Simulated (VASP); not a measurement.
Wanted: the native input for a VASP 6.6.1 run.

```yaml
Task: single point
Functional: PBEsol
Potentials_or_basis: VASP PAW PBE potentials, release 64 (Al)
Cutoff: 520 eV
k_mesh: 3 × 3 × 3
Occupations: gaussian, width 0.05 eV
Spin: no spin polarisation
Dipole_correction: no
Further_INCAR_settings: LREAL = Auto; ALGO = Normal; EDIFF = 1e-06; NBANDS = 72
```

The structure of Al (a cell with a defect) lies in POSCAR:

```
Al
1.0
    8.1000000000      0.0000000000      0.0000000000
    0.0000000000      8.1000000000      0.0000000000
    0.0000000000      0.0000000000      8.1000000000
Al
33
Direct
    0.5019296296     -0.0044766667     -0.0021244444
    0.7538833333      0.2479514815     -0.0030209877
    0.7719969136     -0.0227887654      0.2428640741
    0.0051503704      0.0053867901     -0.0044862963
    0.2443481481      0.2450832099     -0.0301074074
    0.5060701235      0.5072959259     -0.0313993827
    0.7464185185      0.7456108642     -0.0033474074
    0.2587659259      0.0104385185      0.2488571605
    0.5709390123      0.1800388889      0.2755471605
    0.7409141975      0.4924082716      0.2495525926
    0.5014487654     -0.0148995062      0.5144743210
    0.7647214815      0.2472800000      0.5156172840
    0.7540518519     -0.0041996296      0.7529529630
   -0.0051924691      0.5016144444     -0.0031222222
    0.2476767901      0.7543007407     -0.0019328395
    0.0066029630      0.2558281481      0.2490741975
    0.1768166667      0.5638230864      0.2745730864
    0.4908318519      0.7393541975      0.2492912346
    0.0044292593      0.0046027160      0.5017325926
    0.2511019753      0.2522498765      0.5074516049
    0.4991841975      0.4992008642      0.5081037037
    0.7465158025      0.7463117284      0.5001703704
    0.2510354321     -0.0011117284      0.7500882716
    0.5057034568      0.2439420988      0.7464860494
    0.7503375309      0.4993707407      0.7501050617
   -0.0159500000      0.7753197531      0.2435075309
   -0.0156224691      0.5016235802      0.5161145679
    0.2467798765      0.7640956790      0.5121395062
   -0.0006232099      0.2509874074      0.7506591358
    0.2438343210      0.5068490123      0.7462588889
    0.4989017284      0.7514656790      0.7495475309
   -0.0037443210      0.7544066667      0.7527188889
    0.3779311111      0.3757406173      0.2186143210
```

One way to write it, as run:

INCAR

```
SYSTEM = Al
  PREC = Accurate
  ENCUT = 520
  EDIFF = 1E-6
  ISMEAR = 0
  SIGMA = 0.05
  LREAL = Auto
  LASPH = .True.
  NELM = 80
  ALGO = Normal
  ISIF = 2
  LWAVE = .False.
  LCHARG = .False.
  GGA = PS
  NBANDS = 72
```

KPOINTS

```
regular mesh
0
Gamma
  3 3 3
  0 0 0
```

Potentials or basis: VASP PAW PBE potentials, release 64 (Al).

Launch:

```sh
$ cat potpaw_PBE.64/Al/POTCAR > POTCAR
$ mpirun -np 1 vasp_std > vasp.out
```

It gave:

```yaml
Pressure: 3.7 GPa
Largest_force: 0.174 eV/Å
Band_gap_on_the_k_mesh: zero (an odd number of electrons rules out a gap without spin polarisation)
```

Caveat: the PAW data sets were made with another functional, which shifts forces and pressure a little.

Run time: 5.5 min on 1 thread of Intel(R) Xeon(R) 6975P-C (Granite Rapids) (shared host), peak memory 0.64 GiB.
